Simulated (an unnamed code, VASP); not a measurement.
Given: the input of a run of the unnamed code on MgI2.

Contents of input.yaml:

```yaml
crystal:
  lattice:
    - [4.14, 0.0, 0.0]
    - [-2.07, 3.5853451717, 0.0]
    - [0.0, 0.0, 6.88]
  atoms:
    - { symbol: I, position: [0.6666666667, 0.3333333333, 0.75] }
    - { symbol: I, position: [0.3333333333, 0.6666666667, 0.25] }
    - { symbol: Mg, position: [0.0, 0.0, 0.0] }
hamiltonian:
  xc: rpbe
  pseudopotentials: { kind: paw }
kpoints:
  mp_grid: { grid: [8, 8, 4] }
scf:
  occupations: { method: fermi_dirac, width: 0.05 }
output:
  forces: true
  stress: true
  eigenvalues: true
relax:
  f_tol: 0.01
  max_steps: 40
  cell: { stress_tol: 0.05 }
```

Potentials or basis: unnamed-code PAW.

Command:

```sh
$ dft run input.yaml --threads 2 --pin off --max-ram 5632MiB --backend cpu --events-out ev --progress --plain --runs-dir out
```

Task: Translate it to VASP 6.6.1. Potentials there: VASP PAW PBE potentials, release 64 (I, Mg).

Result: As run (the cutoff follows the program's own potentials):

File INCAR:

```
ALGO = Normal
EDIFF = 1E-6
EDIFFG = -0.01
ENCUT = 600
GGA = RP
IBRION = 2
ISIF = 3
ISMEAR = -1
LASPH = T
LCHARG = F
LREAL = F
LWAVE = F
NELM = 60
NSW = 60
PREC = Accurate
SIGMA = 0.05
```

Contents of KPOINTS:

```
k-points
0
Gamma
  8 8 4
```

The input POSCAR:

```
MgI2
1.0
    4.1400000000      0.0000000000      0.0000000000
   -2.0700000000      3.5853451717      0.0000000000
    0.0000000000      0.0000000000      6.8800000000
I Mg
2 1
Direct
    0.6666666667      0.3333333333      0.7500000000
    0.3333333333      0.6666666667      0.2500000000
    0.0000000000      0.0000000000      0.0000000000
```

Potentials or basis: VASP PAW PBE potentials, release 64 (I, Mg).

Command:

```console
$ cat potpaw_PBE.64/I/POTCAR potpaw_PBE.64/Mg/POTCAR > POTCAR
$ mpirun -np 1 vasp_std > vasp.out
```

Both were run:

|  | VASP | unnamed code | unnamed code less VASP |
| --- | --- | --- | --- |
| gap on the k mesh at the Fermi level, each at its own relaxed structure (eV) | 3.74 | 3.76 | +0.019 |
| relaxed volume (Å³/atom) | 45.28 | 45.43 | +0.154 |
| relaxed cell length with the largest relative difference (Å) | 8.559 | 8.577 | +0.0180 |

VASP's potentials were made for PBE, not for RPBE. VASP's potentials hold 16 valence electrons a cell and the unnamed code's 44, so a difference there can come from the potentials and not from the codes.

Neither program's run includes spin-orbit coupling. Noted on VASP's run: the volume moved by over 15 %. Noted on the unnamed code's run: the volume moved by over 15 %; the plane-wave basis is chosen anew once the cell has moved, so the energies of steps on either side of that aren't comparable.

Time and hardware:

|  | unnamed code | VASP |
| --- | --- | --- |
| wall time | 36 s | not given |
| run on | 2 threads | 1 core |
| processor | Arm Neoverse V2 | AMD EPYC 9R45 (Zen 5) |
| launch command | `dft run input.yaml --threads 2 --pin off --max-ram 5632MiB --backend cpu --events-out ev --progress --plain --runs-dir out` | `mpirun -np 1 vasp_std > vasp.out` |

Each run was timed once on a host shared with other jobs, which can slow it. The unnamed code's time covers its whole relaxation, of 13 steps. The unnamed code was a development build.
